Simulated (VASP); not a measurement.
# CuO2 (Cmcm) in VASP: single point with PBEsol

Aim: the single point of CuO2 with PBEsol.

All numbers are computed with VASP 6.6.1; they aren't measurements. Logs are shortened: lines on timing, memory, paths and dates and some standing lists are left out, and cuts for length are marked.

### Step 1. The cell of the first run

It takes space group Cmcm (No. 63, orthorhombic). The conventional cell has a = 2.825 Å, b = 10.421 Å, c = 4.343 Å, α = 90.00°, β = 90.00°, γ = 90.00°. Cu (site symmetry m2m) has 6 O at 1.86 to 2.22 Å within 2.5 Å. Within 2.5 Å of O (site symmetry m2m) lie 2 Cu at 1.86 Å and 3 O at 2.42 to 2.47 Å. O (site symmetry m2m) has 4 Cu at 1.90 to 2.22 Å and 1 O at 2.47 Å within 2.5 Å.

### Step 2. Single point, PBEsol, collinear spin

File INCAR:

```
PREC = Accurate ; ENCUT = 820
EDIFF = 1E-6 ; ISMEAR = 0
SIGMA = 0.1 ; LREAL = False
LASPH = True ; NELM = 200
ALGO = Normal ; ISIF = 2
LWAVE = False ; LCHARG = False
ISPIN = 2 ; MAGMOM = 1 1 0 0 0 0
LORBIT = 11 ; LMAXMIX = 4
GGA = PS ; NBANDS = 44
GGA_COMPAT = False
```

File KPOINTS:

```
regular mesh
0
Gamma
  6 6 4
```

File POSCAR:

```
CuO2
1.0
    1.4126150000     -5.2107470000      0.0000000000
    1.4126150000      5.2107470000      0.0000000000
    0.0000000000      0.0000000000      4.3434240000
Cu O
2 4
Direct
    0.8327470000      0.1672530000      0.2500000000
    0.1672530000      0.8327470000      0.7500000000
    0.4485140000      0.5514860000      0.2500000000
    0.5514860000      0.4485140000      0.7500000000
    0.2110300000      0.7889700000      0.2500000000
    0.7889700000      0.2110300000      0.7500000000
```

Potentials or basis: VASP PAW PBE potentials, release 64 (Cu_sv_GW, O).

Started as:

```console
cat potpaw_PBE.64/Cu_sv_GW/POTCAR potpaw_PBE.64/O/POTCAR > POTCAR
mpirun -np 1 vasp_std > vasp.out
```

OUTCAR:

```text
PREC = Accurate
   ENCUT = 820
   EDIFF = 1E-6
   ISMEAR = 0
   LREAL = False
   LASPH = True
   NELM = 200
   ISIF = 2
   ISPIN = 2
   LORBIT = 11
   GGA = PS

 ion  position               nearest neighbor table
   1  0.833  0.167  0.250-   3 1.86   3 1.86   5 1.90   5 1.90   6 2.22   6 2.22
   2  0.167  0.833  0.750-   4 1.86   4 1.86   6 1.90   6 1.90   5 2.22   5 2.22
   3  0.449  0.551  0.250-   1 1.86   1 1.86
   4  0.551  0.449  0.750-   2 1.86   2 1.86
   5  0.211  0.789  0.250-   1 1.90   1 1.90   2 2.22   2 2.22
   6  0.789  0.211  0.750-   2 1.90   2 1.90   1 2.22   1 2.22

  LATTYP: Found a base centered orthorhombic cell.
 ALAT       =     2.8252300000
 B/A-ratio  =     3.6887241039
 C/A-ratio  =     1.5373700548

  Lattice vectors:

 A1 = (   1.4126150000,  -5.2107470000,   0.0000000000)
 A2 = (   1.4126150000,   5.2107470000,   0.0000000000)
 A3 = (   0.0000000000,   0.0000000000,   4.3434240000)

Analysis of symmetry for initial positions (statically):
=====================================================================
 Subroutine PRICEL returns:
 Original cell was already a primitive cell.

 Routine SETGRP: Setting up the symmetry group for a
 base centered orthorhombic supercell.

 Subroutine GETGRP returns: Found  8 space group operations
 (whereof  4 operations were pure point group operations)
 out of a pool of  8 trial point group operations.

The static configuration has the point symmetry C_2h.
 The point group associated with its full space group is D_2h.

Analysis of symmetry for dynamics (positions and initial velocities):
=====================================================================
 Subroutine PRICEL returns:
 Original cell was already a primitive cell.

 Routine SETGRP: Setting up the symmetry group for a
 base centered orthorhombic supercell.

 Subroutine GETGRP returns: Found  8 space group operations
 (whereof  4 operations were pure point group operations)
 out of a pool of  8 trial point group operations.

The dynamic configuration has the point symmetry C_2h.
 The point group associated with its full space group is D_2h.

Analysis of structural, dynamic, and magnetic symmetry:
=====================================================================
 Subroutine PRICEL returns:
 Original cell was already a primitive cell.

 Routine SETGRP: Setting up the symmetry group for a
 base centered orthorhombic supercell.

 Subroutine GETGRP returns: Found  8 space group operations
 (whereof  4 operations were pure point group operations)
 out of a pool of  8 trial point group operations.

The overall configuration has the point symmetry C_2h.
 The point group associated with its full space group is D_2h.

 Subroutine INISYM returns: Found  8 space group operations
 (whereof  4 operations are pure point group operations),
 and found     1 'primitive' translations

----------------------------------------------------------------------------------------

                                     Primitive cell

  volume of cell :      63.9420

  direct lattice vectors                    reciprocal lattice vectors
     1.412615000 -5.210747000  0.000000000     0.353953483 -0.095955532  0.000000000
     1.412615000  5.210747000  0.000000000     0.353953483  0.095955532  0.000000000
     0.000000000  0.000000000  4.343424000     0.000000000  0.000000000  0.230233106

  length of vectors
     5.398830006  5.398830006  4.343424000     0.366729509  0.366729509  0.230233106

  position of ions in fractional coordinates (direct lattice)
     0.832747000  0.167253000  0.250000000
     0.167253000  0.832747000  0.750000000
     0.448514000  0.551486000  0.250000000
     0.551486000  0.448514000  0.750000000
     0.211030000  0.788970000  0.250000000
     0.788970000  0.211030000  0.750000000

  ion indices of the primitive-cell ions
   primitive index   ion index
                 1           1
                 2           2
                 3           3
                 4           4
                 5           5
                 6           6

[... 50 lines left out ...]
  0.333333  0.333333  0.250000      4.000000
  0.500000  0.333333  0.250000      8.000000
 [... further k-points ...]
   k-points           NKPTS =     39   k-points in BZ     NKDIM =     39   number of bands    NBANDS=     44
   number of dos      NEDOS =    301   number of ions     NIONS =      6
   total plane-waves  NPLWV = 105000
   dimension x,y,z NGX =    50 NGY =   50 NGZ =   42
   dimension x,y,z NGXF=   100 NGYF=  100 NGZF=   84
   ions per type =               2   4
   NGX,Y,Z   is equivalent  to a cutoff of  15.40, 15.40, 16.08 a.u.
   NGXF,Y,Z  is equivalent  to a cutoff of  30.79, 30.79, 32.15 a.u.
 SYSTEM =  unknown system
   PREC   = accura    normal or accurate (medium, high low for compatibility)
   ISTART =      0    job   : 0-new  1-cont  2-samecut
   ICHARG =      2    charge: 1-file 2-atom 10-const
   ISPIN  =      2    spin polarized calculation?
   LNONCOLLINEAR =      F non collinear calculations
   LSORBIT =      F    spin-orbit coupling
   LASPH  =      T    aspherical Exc in radial PAW
   ENCUT  =  820.0 eV  60.27 Ry    7.76 a.u.  12.61 12.61 10.14*2*pi/ulx,y,z
   NELM   =    200;   NELMIN=  2; NELMDL= -5     # of ELM steps
   EDIFF  = 0.1E-05   stopping-criterion for ELM
   LREAL  =      F    real-space projection
   EDIFFG = 0.1E-04   stopping-criterion for IOM
   NSW    =      0    number of steps for IOM
   IBRION =     -1    ionic relax: 0-MD 1-quasi-New 2-CG
   NFREE  =      0    steps in history (QN), initial steepest desc. (CG)
   ISIF   =      2    stress and relaxation
   ISYM   =      2    0-nonsym 1-usesym 2-fastsym
   POTIM  = 0.5000    time-step for ionic-motion
   TEBEG  =    0.0;   TEEND  =   0.0 temperature during run
   PSTRESS=    0.0 pullay stress
   NELECT =      62.0000    total number of electrons
   NUPDOWN=      -1.0000    fix difference up-down
   EMIN   =  10.00;   EMAX   =-10.00  energy-range for DOS
   EFERMI =   0.00;   METHOD = LEGACY
   ISMEAR =     0;   SIGMA  =   0.10  broadening in eV -4-tet -1-fermi 0-gaus
   EFERMI_NEDOS =   21; number of points for ismear=-14 and -15
   IALGO  =     38    algorithm
   IMIX   =      4    mixing-type and parameters
     AMIX     =   0.40;   BMIX     =  1.00
     AMIX_MAG =   1.60;   BMIX_MAG =  1.00
  volume/ion in A,a.u.               =      10.66        71.92
  Fermi-wavevector in a.u.,A,eV,Ry     =   1.620355  3.062026 35.722761  2.625549
  Thomas-Fermi vector in A             =   2.714307
   LORBIT       =     11    0 simple, 1 ext, 2 COOP (PROOUT), +10 PAW based schemes
   GGA     = PS    functional components
   LHFCALC =     F    Hartree Fock is set to
   AEXX    =    0.0000 exact exchange contribution
   IVDW    =     0    specifies the selected vdW correction
   LEPSILON=     F    determine dielectric tensor
   LRPA    =     F    only Hartree local field effects (RPA)
 spin polarized calculation
 Gauss-broadening in eV      SIGMA  =   0.10
  energy-cutoff  :      820.00
  volume of cell :       63.94
 maximum number of plane-waves:      3448
   NGX = 25   NGY = 25   NGZ = 21

 number of electron      62.0000006 magnetization       0.9882968

 Free energy of the ion-electron system (eV)
  ---------------------------------------------------
  ext. energy  EPLUGINS =         0.00000000
  ---------------------------------------------------
  free energy    TOTEN  =       -30.05562856 eV

  energy without entropy =      -30.03376440  energy(sigma->0) =      -30.04469648

 E-fermi :   2.4457     XC(G=0): -11.4607

 val. band max:        2.4393296643   @ k =   0.5000   0.5000   0.5000
 cond. band min:       2.4639614482   @ k =  -0.3333   0.1667   0.5000
 fundamental gap:      0.0246317839
 Fermi energy:         2.4457401022

 spin component 1

 k-point     1 :       0.0000    0.0000    0.0000
  band No.  band energies     occupation
      1    -110.8730      1.00000
      2    -110.8725      1.00000
      3     -68.6182      1.00000
      4     -68.6169      1.00000
      5     -68.5002      1.00000
      6     -68.4978      1.00000
[... 1093 lines left out ...]
     42      18.2272      0.00000
     43      18.5549      0.00000

 [... further k-points ...]

 spin component 2

 k-point     1 :       0.0000    0.0000    0.0000
  band No.  band energies     occupation
      1    -110.7828      1.00000
      2    -110.7823      1.00000
      3     -68.5485      1.00000
      4     -68.5472      1.00000
      5     -68.4499      1.00000
      6     -68.4475      1.00000
[... 1093 lines left out ...]
     42      18.2705      0.00000
     43      18.5988      0.00000

 [... further k-points ...]

 [bands above 43 left out]

------------------------ aborting loop because EDIFF is reached ----------------------------------------

  FORCE on cell =-STRESS in cart. coord.  units (eV):
  Direction    XX          YY          ZZ          XY          YZ          ZX
  --------------------------------------------------------------------------------------
  -------------------------------------------------------------------------------------
  Total       -4.2119226     -3.3678629     -2.6921528      0.0000000      0.0000000      0.0000000
  in kB     -105.5370480    -84.3876625    -67.4565726      0.0000000      0.0000000      0.0000000
  external PRESSURE =     -85.7937610 kB  Pullay stress =       0.0000000 kB

 VOLUME and BASIS-vectors are now :
 -----------------------------------------------------------------------------
  energy-cutoff  :      820.00
  volume of cell :       63.94
      direct lattice vectors                 reciprocal lattice vectors
     1.412615000 -5.210747000  0.000000000     0.353953483 -0.095955532  0.000000000
     1.412615000  5.210747000  0.000000000     0.353953483  0.095955532  0.000000000
     0.000000000  0.000000000  4.343424000     0.000000000  0.000000000  0.230233106

 POSITION                                       TOTAL-FORCE (eV/Angst)
 -----------------------------------------------------------------------------------
      1.41261     -3.46772      1.08586         0.000000      0.005973      0.000000
      1.41261      3.46772      3.25757         0.000000     -0.005973     -0.000000
      1.41261      0.53656      1.08586         0.000000      0.477209     -0.000000
      1.41261     -0.53656      3.25757         0.000000     -0.477209      0.000000
      1.41261      3.01150      1.08586         0.000000     -0.513406      0.000000
      1.41261     -3.01150      3.25757         0.000000      0.513406     -0.000000
 -----------------------------------------------------------------------------------
    total drift:                               -0.000000     -0.000000      0.000000

  FREE ENERGIE OF THE ION-ELECTRON SYSTEM (eV)
  ---------------------------------------------------
  free  energy   TOTEN  =       -30.0556285580 eV

  energy  without entropy=      -30.0337644001  energy(sigma->0) =      -30.04469648

 total charge

# of ion       s       p       d       f       tot
--------------------------------------------------
    1        2.280   6.541   8.670   0.022  17.513
    2        2.280   6.541   8.670   0.022  17.513
    3        1.597   3.195   0.000   0.000   4.793
    4        1.597   3.195   0.000   0.000   4.793
    5        1.586   3.273   0.000   0.000   4.859
    6        1.586   3.273   0.000   0.000   4.859
--------------------------------------------------
tot         10.929  26.018  17.340   0.045  54.331

 magnetization (x)

# of ion       s       p       d       f       tot
--------------------------------------------------
    1       -0.002  -0.004   0.068   0.000   0.062
    2       -0.002  -0.004   0.068   0.000   0.062
    3        0.005   0.314   0.000   0.000   0.319
    4        0.005   0.314   0.000   0.000   0.319
    5        0.001   0.062   0.000   0.000   0.062
    6        0.001   0.062   0.000   0.000   0.062
--------------------------------------------------
tot          0.007   0.742   0.136   0.001   0.887
```

It took 22 min on 1 thread of Intel Xeon Platinum 8488C (Sapphire Rapids), shared host; peak memory 0.6 GiB.

Results:

| Quantity | Value |
| --- | --- |
| Free energy | -30.0556 eV |
| Pressure | -8.6 GPa |
| Largest force | 0.513 eV/Å |
| Net moment | 0.99 μB per cell |
| Site moments | Cu +0.06; O +0.32, +0.06 (each value once) μB |
| Valence electrons inside the program's atomic spheres | Cu 17.51; O 4.79, 4.86 (each value once) |

Forces in eV/Å, atoms in the order of the input:
```
Cu   0.000  0.006  0.000
Cu   0.000 -0.006  0.000
O    0.000  0.477  0.000
O    0.000 -0.477  0.000
O    0.000 -0.513  0.000
O    0.000  0.513  0.000
```

Stress tensor (GPa, compression positive):
```
-10.55   0.00   0.00
  0.00  -8.44   0.00
  0.00   0.00  -6.75
```

Caveat: the k points lie up to 0.38 Å⁻¹ apart; the PAW data sets were made with another functional, which shifts forces and pressure a little; semilocal functionals often make such compounds metallic where correlation or magnetic order opens a gap, which also shifts bond lengths.
